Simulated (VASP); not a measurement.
A run of VASP 6.6.1 is set up as follows.

The input INCAR:

```
PREC     = Accurate       # precision mode
ENCUT    = 520            # plane-wave cutoff, eV
EDIFF    = 1E-6           # SCF threshold, eV
ISMEAR   = 0              # smearing method
SIGMA    = 0.15           # smearing width, eV
LREAL    = False          # projectors in reciprocal space
LASPH    = True           # aspherical terms in the spheres
NELM     = 80             # most SCF steps
ALGO     = Fast           # electronic algorithm
ISIF     = 2              # what is computed and relaxed
LWAVE    = False          # write WAVECAR
LCHARG   = False          # write CHGCAR
GGA      = PS             # functional
IVDW     = 12             # dispersion correction
NBANDS   = 22             # bands
```

The input KPOINTS:

```
Automatic mesh
0
Gamma
  12 12 12
```

The input POSCAR:

```
InSb3
1.0
    0.0000000000      3.6620664019      3.6620664019
    3.6620664019      0.0000000000      3.6620664019
    3.6620664019      3.6620664019      0.0000000000
In Sb
1 3
Direct
   -0.0307203605     -0.0307203605      0.0307203605
    0.2500000000      0.2500000000      0.2500000000
    0.7500000000      0.7500000000      0.7500000000
    0.5000000000      0.5000000000      0.5000000000
```

Potentials or basis: VASP PAW PBE potentials, release 64 (In_d, Sb).

Launch:

```sh
$ cat potpaw_PBE.64/In_d/POTCAR potpaw_PBE.64/Sb/POTCAR > POTCAR
$ mpirun -np 1 vasp_std > vasp.out
```

(1) Estimate the largest force.

(2) What does it give for the dispersion energy per atom?

(3) What does it give for the band gap on the k mesh?

(4) Predict the pressure.

Answers

(1) 0.770 eV/Å.

(2) -0.511 eV.

(3) zero (bands 14 and 15 overlap by 3.37 eV).

(4) 0.9 GPa.

Caveat: the cell differs from its parent crystal (atom 1 (In) moved -0.225 Å along Cartesian [0 0 1]); the PAW data sets were made with another functional, which shifts forces and pressure a little; spin-orbit coupling is left out, which moves the levels of the heavy elements.

Run time: the PBEsol+D3(BJ) single point behind this (4 atoms in its input) took 4.6 min of wall time on one MPI rank of virtual AMD Turin. The host was shared with other jobs.
